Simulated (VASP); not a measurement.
# Al2Ru (Fddd) in VASP: a series of runs

Al2Ru is run at these levels: LDA; tasks: single point.

Program: VASP 6.6.1. These are calculated values, not measurements. Logs are shortened: lines on timing, memory, paths and dates and some standing lists are left out, and cuts for length are marked.

## (1) The cell of the first run

Symmetry: Fddd, No. 70, orthorhombic system. The conventional cell has a = 4.727 Å, b = 7.784 Å, c = 8.558 Å, α = 90.00°, β = 90.00°, γ = 90.00°. Within 3.3 Å of Al (site symmetry 2) lie 5 Ru at 2.52 to 2.71 Å and 9 Al at 2.55 to 3.12 Å. Within 3.3 Å of Ru (site symmetry 222) lie 10 Al at 2.52 to 2.71 Å and 4 Ru at 3.12 Å.

## (2) Single point, LDA (13.12 Å³/atom)

INCAR reads:

```
ALGO     = Normal         # electronic algorithm
EDIFF    = 1E-6           # SCF threshold, eV
ENCUT    = 520            # plane-wave cutoff, eV
GGA      = CA             # functional
ISIF     = 2              # what is computed and relaxed
ISMEAR   = 0              # smearing method
LASPH    = True           # aspherical terms in the spheres
LCHARG   = True           # write CHGCAR
LELF     = True           # ELF
LREAL    = False          # projectors in reciprocal space
LVHAR    = True         
LWAVE    = False          # write WAVECAR
NBANDS   = 29             # bands
NELM     = 80             # most SCF steps
PREC     = Accurate       # precision mode
SIGMA    = 0.03           # smearing width, eV
```

KPOINTS reads:

```
k-points
0
Gamma
  10 10 10
```

POSCAR reads:

```
Al2Ru
1.0
    0.0000000000      3.8920315624      4.2788038554
    2.3633239428      0.0000000000      4.2788038554
    2.3633239428      3.8920315624      0.0000000000
Al Ru
4 2
Direct
    0.0788992938      0.4211007062      0.0788992938
    0.4211007062      0.0788992938      0.4211007062
    0.1711007062      0.8288992938      0.1711007062
    0.8288992938      0.1711007062      0.8288992938
    0.7500000000      0.7500000000      0.7500000000
    0.5000000000      0.5000000000      0.5000000000
```

Potentials or basis: VASP PAW LDA potentials, release 64 (Al, Ru_pv).

The run is started by

```
$ cat potpaw_LDA.64/Al/POTCAR potpaw_LDA.64/Ru_pv/POTCAR > POTCAR
$ mpirun -np 1 vasp_std > vasp.out
```

OUTCAR:

```text
EDIFF = 1E-6
   ENCUT = 520
   GGA = CA
   ISIF = 2
   ISMEAR = 0
   LASPH = True
   LREAL = False
   NELM = 80
   PREC = Accurate

 ion  position               nearest neighbor table
   1  0.079  0.421  0.079-   6 2.52   6 2.52   3 2.55   3 2.55   5 2.56   2 2.66   2 2.66   2 2.66
                             5 2.71   5 2.71   4 3.12   4 3.12   4 3.12   4 3.12
   2  0.421  0.079  0.421-   6 2.52   6 2.52   4 2.55   4 2.55   5 2.56   1 2.66   1 2.66   1 2.66
                             5 2.71   5 2.71   3 3.12   3 3.12   3 3.12   3 3.12
   3  0.171  0.829  0.171-   5 2.52   5 2.52   1 2.55   1 2.55   6 2.56   4 2.66   4 2.66   4 2.66
                             6 2.71   6 2.71   2 3.12   2 3.12   2 3.12   2 3.12
   4  0.829  0.171  0.829-   5 2.52   5 2.52   2 2.55   2 2.55   6 2.56   3 2.66   3 2.66   3 2.66
                             6 2.71   6 2.71   1 3.12   1 3.12   1 3.12   1 3.12
   5  0.750  0.750  0.750-   4 2.52   3 2.52   4 2.52   3 2.52   1 2.56   2 2.56   2 2.71   2 2.71
                             1 2.71   1 2.71   6 3.12   6 3.12   6 3.12   6 3.12
   6  0.500  0.500  0.500-   1 2.52   2 2.52   1 2.52   2 2.52   3 2.56   4 2.56   3 2.71   3 2.71
                             4 2.71   4 2.71   5 3.12   5 3.12   5 3.12   5 3.12

  LATTYP: Found a face centered orthorhombic cell.
 ALAT       =     4.7266478856
 B/A-ratio  =     1.6468464149
 C/A-ratio  =     1.8105024783

  Lattice vectors:

 A1 = (   0.0000000000,   3.8920315624,   4.2788038554)
 A2 = (   2.3633239428,   0.0000000000,   4.2788038554)
 A3 = (   2.3633239428,   3.8920315624,   0.0000000000)

Analysis of symmetry for initial positions (statically):
=====================================================================
 Subroutine PRICEL returns:
 Original cell was already a primitive cell.

 Routine SETGRP: Setting up the symmetry group for a
 face centered orthorhombic supercell.

 Subroutine GETGRP returns: Found  8 space group operations
 (whereof  4 operations were pure point group operations)
 out of a pool of  8 trial point group operations.

The static configuration has the point symmetry D_2 .
 The point group associated with its full space group is D_2h.

Analysis of symmetry for dynamics (positions and initial velocities):
=====================================================================
 Subroutine PRICEL returns:
 Original cell was already a primitive cell.

 Routine SETGRP: Setting up the symmetry group for a
 face centered orthorhombic supercell.

 Subroutine GETGRP returns: Found  8 space group operations
 (whereof  4 operations were pure point group operations)
 out of a pool of  8 trial point group operations.

The dynamic configuration has the point symmetry D_2 .
 The point group associated with its full space group is D_2h.

[... 108 lines left out ...]
   EDIFFG = 0.1E-04   stopping-criterion for IOM
   NSW    =      0    number of steps for IOM
   IBRION =     -1    ionic relax: 0-MD 1-quasi-New 2-CG
   NFREE  =      0    steps in history (QN), initial steepest desc. (CG)
   ISIF   =      2    stress and relaxation
   ISYM   =      2    0-nonsym 1-usesym 2-fastsym
   POTIM  = 0.5000    time-step for ionic-motion
   TEBEG  =    0.0;   TEEND  =   0.0 temperature during run
   PSTRESS=    0.0 pullay stress
   NELECT =      40.0000    total number of electrons
   NUPDOWN=      -1.0000    fix difference up-down
   EMIN   =  10.00;   EMAX   =-10.00  energy-range for DOS
   EFERMI =   0.00;   METHOD = LEGACY
   ISMEAR =     0;   SIGMA  =   0.03  broadening in eV -4-tet -1-fermi 0-gaus
   EFERMI_NEDOS =   21; number of points for ismear=-14 and -15
   IALGO  =     38    algorithm
   IMIX   =      4    mixing-type and parameters
     AMIX     =   0.40;   BMIX     =  1.00
     AMIX_MAG =   1.60;   BMIX_MAG =  1.00
  volume/ion in A,a.u.               =      13.12        88.53
  Fermi-wavevector in a.u.,A,eV,Ry     =   1.306404  2.468746 23.220946  1.706691
  Thomas-Fermi vector in A             =   2.437208
   LORBIT       =      0    0 simple, 1 ext, 2 COOP (PROOUT), +10 PAW based schemes
   GGA     = CA    functional components
   LHFCALC =     F    Hartree Fock is set to
   AEXX    =    0.0000 exact exchange contribution
   IVDW    =     0    specifies the selected vdW correction
   LEPSILON=     F    determine dielectric tensor
   LRPA    =     F    only Hartree local field effects (RPA)
 non-spin polarized calculation
 Gauss-broadening in eV      SIGMA  =   0.03
  energy-cutoff  :      520.00
  volume of cell :       78.71
 maximum number of plane-waves:      2143
 NGX is ok and might be reduce to    48

 number of electron      39.9999996 magnetization

 Free energy of the ion-electron system (eV)
  ---------------------------------------------------
  ext. energy  EPLUGINS =         0.00000000
  ---------------------------------------------------
  free energy    TOTEN  =       -42.33263976 eV

  energy without entropy =      -42.33263976  energy(sigma->0) =      -42.33263976

 E-fermi :  11.1357     XC(G=0): -12.3266

 val. band max:       11.0214213295   @ k =   0.0000   0.0000   0.0000
 cond. band min:      11.2652211905   @ k =   0.0000   0.3000   0.3000
 fundamental gap:      0.2437998610
 Fermi energy:        11.1357118542

 k-point     1 :       0.0000    0.0000    0.0000
  band No.  band energies     occupation
      1     -31.4509      2.00000
      2     -31.3640      2.00000
      3     -31.3410      2.00000
      4     -31.3113      2.00000
      5     -31.2950      2.00000
      6     -31.2777      2.00000
[... 757 lines left out ...]
     28      16.3148      0.00000
     29      17.2599      0.00000

 [... further k-points ...]
[... 5 lines left out ...]
  --------------------------------------------------------------------------------------
  -------------------------------------------------------------------------------------
  Total       -0.7193493      3.5805193      3.8603462      0.0000000      0.0000000      0.0000000
  in kB      -14.6419325     72.8793721     78.5750842      0.0000000      0.0000000      0.0000000
  external PRESSURE =      45.6041746 kB  Pullay stress =       0.0000000 kB

 VOLUME and BASIS-vectors are now :
 -----------------------------------------------------------------------------
  energy-cutoff  :      520.00
  volume of cell :       78.71
      direct lattice vectors                 reciprocal lattice vectors
     0.000000000  3.892031562  4.278803855    -0.211566426  0.128467612  0.116855088
     2.363323943  0.000000000  4.278803855     0.211566426 -0.128467612  0.116855088
     2.363323943  3.892031562  0.000000000     0.211566426  0.128467612 -0.116855088

 POSITION                                       TOTAL-FORCE (eV/Angst)
 -----------------------------------------------------------------------------------
      1.18166      0.61416      2.13940         0.000000     -0.087895     -0.000000
      1.18166      3.27787      2.13940         0.000000      0.087895     -0.000000
      2.36332      1.33186      4.27880        -0.000000      0.087895     -0.000000
      2.36332      6.45220      4.27880        -0.000000     -0.087895     -0.000000
      3.54499      5.83805      6.41821         0.000000     -0.000000      0.000000
      2.36332      3.89203      4.27880         0.000000     -0.000000     -0.000000
 -----------------------------------------------------------------------------------
    total drift:                               -0.000000     -0.000000     -0.000000

  FREE ENERGIE OF THE ION-ELECTRON SYSTEM (eV)
  ---------------------------------------------------
  free  energy   TOTEN  =       -42.3326397633 eV

  energy  without entropy=      -42.3326397633  energy(sigma->0) =      -42.33263976
```

stdout:

```text
POSCAR found type information on POSCAR AlRu
 POSCAR found :  2 types and       6 ions
 scaLAPACK will be used
 LDA part: xc-table for (Slater(with rela. corr.)+CA(PZ))
 , standard interpolation
 POSCAR, INCAR and KPOINTS ok, starting setup
 FFT: planning ... GRIDC
 FFT: planning ... GRID_SOFT
 FFT: planning ... GRID
 WAVECAR not read
 entering main loop
```

Run time: 3.5 min. Hardware: 1 thread of AMD EPYC 9R45 (Zen 5), shared host; peak memory 0.39 GiB.

What came out:

- Free energy: -42.3326 eV
- Pressure: 4.6 GPa
- Largest force: 0.088 eV/Å

Forces on the atoms (eV/Å):
```
Al   0.000 -0.088  0.000
Al   0.000  0.088  0.000
Al   0.000  0.088  0.000
Al   0.000 -0.088  0.000
Ru   0.000  0.000  0.000
Ru   0.000  0.000  0.000
```

Levels at points of the mesh, in eV from the Fermi level:
| k point | band 16 | band 17 | band 18 | band 19 | band 20 | band 21 | band 22 | band 23 | band 24 | band 25 |
| --- | --- | --- | --- | --- | --- | --- | --- | --- | --- | --- |
| (0.00, 0.00, 0.00) | -2.93 | -2.23 | -1.28 | -1.06 | -0.11 | 1.83 | 2.19 | 2.46 | 2.71 | 2.93 |
| (0.50, 0.00, 0.00) | -2.70 | -2.32 | -2.14 | -1.17 | -0.88 | 0.39 | 0.81 | 1.96 | 3.38 | 4.35 |
| (0.50, 0.50, 0.00) | -2.39 | -1.57 | -1.57 | -1.55 | -1.55 | 2.23 | 2.23 | 2.75 | 2.75 | 3.79 |
| (0.50, 0.00, 0.50) | -2.97 | -2.36 | -2.36 | -1.49 | -1.49 | 1.97 | 1.97 | 2.70 | 2.70 | 3.18 |
| (0.00, 0.50, 0.50) | -3.04 | -2.61 | -2.61 | -1.30 | -1.30 | 0.34 | 0.34 | 4.76 | 4.76 | 5.09 |

Caveat: the stress differs along the axes, from -1 to 8 GPa.

## (3) Single point, LDA (13.12 Å³/atom)

INCAR reads:

```
PREC = Accurate
ENCUT = 520
EDIFF = 1E-6
ISMEAR = 0
SIGMA = 0.03
LREAL = False
LASPH = True
NELM = 100
ALGO = Normal
ISIF = 2
LWAVE = False
LCHARG = False
NBANDS = 29
```

KPOINTS reads:

```
regular mesh
0
Gamma
  10 10 10
```

Changes to POSCAR since step 2:

```diff
@@ -2,5 +2,5 @@
 1.0
-    0.0000000000      3.8920315624      4.2788038554
-    2.3633239428      0.0000000000      4.2788038554
-    2.3633239428      3.8920315624      0.0000000000
+    0.0000000000      3.8145328578      4.1936036841
+    2.4603293159      0.0000000000      4.1936036841
+    2.4603293159      3.8145328578      0.0000000000
 Al Ru
```

Potentials or basis: VASP PAW LDA potentials, release 64 (Al, Ru_pv).

The run is started by

```
$ cat potpaw_LDA.64/Al/POTCAR potpaw_LDA.64/Ru_pv/POTCAR > POTCAR
$ mpirun -np 1 vasp_std > vasp.out
```

OUTCAR:

```text
PREC = Accurate
   ENCUT = 520
   EDIFF = 1E-6
   ISMEAR = 0
   LREAL = False
   LASPH = True
   NELM = 100
   ISIF = 2

 ion  position               nearest neighbor table
   1  0.079  0.421  0.079-   6 2.50   6 2.50   5 2.51   3 2.53   3 2.53   2 2.61   2 2.74   2 2.74
                             5 2.79   5 2.79   4 3.09   4 3.09   4 3.09   4 3.09
   2  0.421  0.079  0.421-   6 2.50   6 2.50   5 2.51   4 2.53   4 2.53   1 2.61   1 2.74   1 2.74
                             5 2.79   5 2.79   3 3.09   3 3.09   3 3.09   3 3.09
   3  0.171  0.829  0.171-   5 2.50   5 2.50   6 2.51   1 2.53   1 2.53   4 2.61   4 2.74   4 2.74
                             6 2.79   6 2.79   2 3.09   2 3.09   2 3.09   2 3.09
   4  0.829  0.171  0.829-   5 2.50   5 2.50   6 2.51   2 2.53   2 2.53   3 2.61   3 2.74   3 2.74
                             6 2.79   6 2.79   1 3.09   1 3.09   1 3.09   1 3.09
   5  0.750  0.750  0.750-   4 2.50   3 2.50   4 2.50   3 2.50   1 2.51   2 2.51   2 2.79   2 2.79
                             1 2.79   1 2.79   6 3.09   6 3.09   6 3.09   6 3.09
   6  0.500  0.500  0.500-   1 2.50   2 2.50   1 2.50   2 2.50   3 2.51   4 2.51   3 2.79   3 2.79
                             4 2.79   4 2.79   5 3.09   5 3.09   5 3.09   5 3.09

  LATTYP: Found a face centered orthorhombic cell.
 ALAT       =     4.9206586318
 B/A-ratio  =     1.5504155615
 C/A-ratio  =     1.7044887678

  Lattice vectors:

 A1 = (   0.0000000000,   3.8145328578,   4.1936036841)
 A2 = (   2.4603293159,   0.0000000000,   4.1936036841)
 A3 = (   2.4603293159,   3.8145328578,   0.0000000000)

Analysis of symmetry for initial positions (statically):
=====================================================================
 Subroutine PRICEL returns:
 Original cell was already a primitive cell.

 Routine SETGRP: Setting up the symmetry group for a
 face centered orthorhombic supercell.

 Subroutine GETGRP returns: Found  8 space group operations
 (whereof  4 operations were pure point group operations)
 out of a pool of  8 trial point group operations.

The static configuration has the point symmetry D_2 .
 The point group associated with its full space group is D_2h.

Analysis of symmetry for dynamics (positions and initial velocities):
=====================================================================
 Subroutine PRICEL returns:
[... 141 lines left out ...]
  Thomas-Fermi vector in A             =   2.437208
   LORBIT       =      0    0 simple, 1 ext, 2 COOP (PROOUT), +10 PAW based schemes
   GGA     = CA    functional components
   LHFCALC =     F    Hartree Fock is set to
   AEXX    =    0.0000 exact exchange contribution
   IVDW    =     0    specifies the selected vdW correction
   LEPSILON=     F    determine dielectric tensor
   LRPA    =     F    only Hartree local field effects (RPA)
 non-spin polarized calculation
 Gauss-broadening in eV      SIGMA  =   0.03
  energy-cutoff  :      520.00
  volume of cell :       78.71
 maximum number of plane-waves:      2148
   NGX = 21   NGY = 19   NGZ = 17

 number of electron      40.0000001 magnetization

 Free energy of the ion-electron system (eV)
  ---------------------------------------------------
  ext. energy  EPLUGINS =         0.00000000
  ---------------------------------------------------
  free energy    TOTEN  =       -41.98037164 eV

  energy without entropy =      -41.98037164  energy(sigma->0) =      -41.98037164

 E-fermi :  11.0621     XC(G=0): -12.3250

 val. band max:       10.8288405355   @ k =   0.0000   0.0000   0.0000
 cond. band min:      11.2704393536   @ k =   0.0000   0.4000   0.4000
 fundamental gap:      0.4415988182
 Fermi energy:        11.0620740577

 k-point     1 :       0.0000    0.0000    0.0000
  band No.  band energies     occupation
      1     -31.4008      2.00000
      2     -31.3246      2.00000
      3     -31.2802      2.00000
      4     -31.2796      2.00000
      5     -31.2570      2.00000
      6     -31.2302      2.00000
[... 757 lines left out ...]
     28      16.5236      0.00000
     29      17.2837      0.00000

 [... further k-points ...]
[... 5 lines left out ...]
  --------------------------------------------------------------------------------------
  -------------------------------------------------------------------------------------
  Total       -5.9053061      7.2161215      6.8077485      0.0000000      0.0000000      0.0000000
  in kB     -120.1990451    146.8799224    138.5677311      0.0000000      0.0000000      0.0000000
  external PRESSURE =      55.0828695 kB  Pullay stress =       0.0000000 kB

 VOLUME and BASIS-vectors are now :
 -----------------------------------------------------------------------------
  energy-cutoff  :      520.00
  volume of cell :       78.71
      direct lattice vectors                 reciprocal lattice vectors
     0.000000000  3.814532858  4.193603684    -0.203224827  0.131077649  0.119229197
     2.460329316  0.000000000  4.193603684     0.203224827 -0.131077649  0.119229197
     2.460329316  3.814532858  0.000000000     0.203224827  0.131077649 -0.119229197

 POSITION                                       TOTAL-FORCE (eV/Angst)
 -----------------------------------------------------------------------------------
      1.23016      0.60193      2.09680         0.000000     -0.324212     -0.000000
      1.23016      3.21260      2.09680         0.000000      0.324212     -0.000000
      2.46033      1.30534      4.19360        -0.000000      0.324212      0.000000
      2.46033      6.32373      4.19360        -0.000000     -0.324212      0.000000
      3.69049      5.72180      6.29041         0.000000     -0.000000     -0.000000
      2.46033      3.81453      4.19360        -0.000000     -0.000000     -0.000000
 -----------------------------------------------------------------------------------
    total drift:                               -0.000000     -0.000000      0.000000

  FREE ENERGIE OF THE ION-ELECTRON SYSTEM (eV)
  ---------------------------------------------------
  free  energy   TOTEN  =       -41.9803716441 eV

  energy  without entropy=      -41.9803716441  energy(sigma->0) =      -41.98037164
```

OSZICAR:

```text
N       E                     dE             d eps       ncg     rms          rms(c)
DAV:   1     0.302899469896E+03    0.30290E+03   -0.21500E+04 10462   0.132E+03
DAV:   2    -0.327846306930E+02   -0.33568E+03   -0.32457E+03 10614   0.359E+02
DAV:   3    -0.433908034576E+02   -0.10606E+02   -0.10455E+02 12317   0.622E+01
DAV:   4    -0.435110277244E+02   -0.12022E+00   -0.12011E+00 11511   0.638E+00
DAV:   5    -0.435134873597E+02   -0.24596E-02   -0.24595E-02 12489   0.944E-01    0.192E+01
DAV:   6    -0.426044398474E+02    0.90905E+00   -0.10959E+01 11031   0.225E+01    0.482E+00
DAV:   7    -0.420862167619E+02    0.51822E+00   -0.27224E+00 10781   0.113E+01    0.441E+00
DAV:   8    -0.419843962362E+02    0.10182E+00   -0.21046E-01 11427   0.333E+00    0.542E-01
DAV:   9    -0.419808830269E+02    0.35132E-02   -0.71808E-03 11977   0.461E-01    0.310E-01
DAV:  10    -0.419804280537E+02    0.45497E-03   -0.20987E-03 11385   0.343E-01    0.101E-01
DAV:  11    -0.419803791073E+02    0.48946E-04   -0.44197E-04 11333   0.158E-01    0.424E-02
DAV:  12    -0.419803716012E+02    0.75061E-05   -0.29368E-05 12648   0.385E-02    0.386E-03
DAV:  13    -0.419803716441E+02   -0.42888E-07   -0.90282E-07  7362   0.512E-03
   1 F= -.41980372E+02 E0= -.41980372E+02  d E =-.379459E-25
```

Wall time 2.9 min (1 thread of AMD EPYC 9R45 (Zen 5), shared host); peak memory 0.38 GiB.

Results:

```
Free energy            : -41.9804 eV
Pressure               : 5.5 GPa
Largest force          : 0.324 eV/Å
Band gap on the k mesh : 0.44 eV (least direct gap 1.20 eV)
```

Forces in eV/Å, atoms in the order of the input:
```
Al   0.000 -0.324  0.000
Al   0.000  0.324  0.000
Al   0.000  0.324  0.000
Al   0.000 -0.324  0.000
Ru   0.000  0.000  0.000
Ru   0.000  0.000  0.000
```

Stress tensor (GPa, compression positive):
```
-12.02   0.00   0.00
  0.00  14.69   0.00
  0.00   0.00  13.86
```

Caveat: the stress differs along the axes, from -12 to 15 GPa. A k mesh can miss the band edges.

(Continued in part 2 of 2.)
